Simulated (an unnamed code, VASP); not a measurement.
## Ca in VASP and in the unnamed code

The input INCAR:

```
ALGO = Fast ; EDIFF = 1E-6
ENCUT = 520 ; GGA = PE
ISIF = 2 ; ISMEAR = 0
LASPH = True ; LCHARG = True
LELF = True ; LREAL = False
LVHAR = True ; LWAVE = False
NBANDS = 28 ; NELM = 100
PREC = Accurate ; SIGMA = 0.1
```

The input KPOINTS:

```
k-points
0
Gamma
  12 12 4
```

POSCAR

```
Ca
1.0
    4.2083846044      0.0000000000      0.0000000000
   -2.1041923021      3.6445679763      0.0000000000
    0.0000000000      0.0000000000     12.5268370519
Ca
4
Direct
    0.0000000000      0.0000000000      0.0000000000
    0.3333333300      0.6666666700      0.2500000000
    0.0000000000      0.0000000000      0.5000000000
    0.6666666700      0.3333333300      0.7500000000
```

Input for the unnamed code:

```yaml
crystal:
  lattice:
    - [4.2083846044, 0.0, 0.0]
    - [-2.1041923021, 3.6445679763, 0.0]
    - [0.0, 0.0, 12.5268370519]
  atoms:
    - { symbol: Ca, position: [0.0, 0.0, 0.0] }
    - { symbol: Ca, position: [0.33333333, 0.66666667, 0.25] }
    - { symbol: Ca, position: [0.0, 0.0, 0.5] }
    - { symbol: Ca, position: [0.66666667, 0.33333333, 0.75] }
basis:
  ecutwfc: 420
kpoints:
  mp_grid: { grid: [12, 12, 4] }
hamiltonian:
  xc: pbe
scf:
  occupations: { method: gaussian, width: 0.1 }
output:
  forces: true
  stress: true
  eigenvalues: true
```

Alike in both runs: task single point; functional PBE; k mesh 12 × 12 × 4; occupations gaussian, width 0.1 eV; no spin polarisation.

|  | VASP | unnamed code |
| --- | --- | --- |
| version | VASP 6.6.1 | unnamed code |
| potentials or method | VASP PAW PBE potentials, release 64 (Ca_sv) | scalar-relativistic, plane waves, PAW |
| plane-wave cutoff (eV) | 520 | 420 |
| valence electrons in the cell | 40 | 40 |

```csv
,VASP,unnamed code,unnamed code less VASP
gap on the k mesh at the Fermi level (eV),none,none,-
pressure (GPa),-1.7,-1.7,0.00
"traceless stress, the component that is largest in VASP (GPa)",1.29,1.29,-0.002
```

A gap of «none» marks a metal or a gap that the smearing closes. The functional is the same, so the differences come from potentials, cutoffs and numerics.

How long it took:

|  | VASP | unnamed code |
| --- | --- | --- |
| wall time | not given | 21 s |
| run on | 1 core | 1 thread |
| processor | AMD EPYC 9R45 (Zen 5) | not recorded |
| launch command | `mpirun -np 1 vasp_std > vasp.out` | `dft run input.yaml --threads 1 --pin off --max-ram 1331MiB --backend cpu --events-out ev --progress --plain --runs-dir out` |

Each run was timed once on a shared host, so it is rough. A time includes anything else that the run computed. The unnamed code was a development build. These times show the scale of the cost.
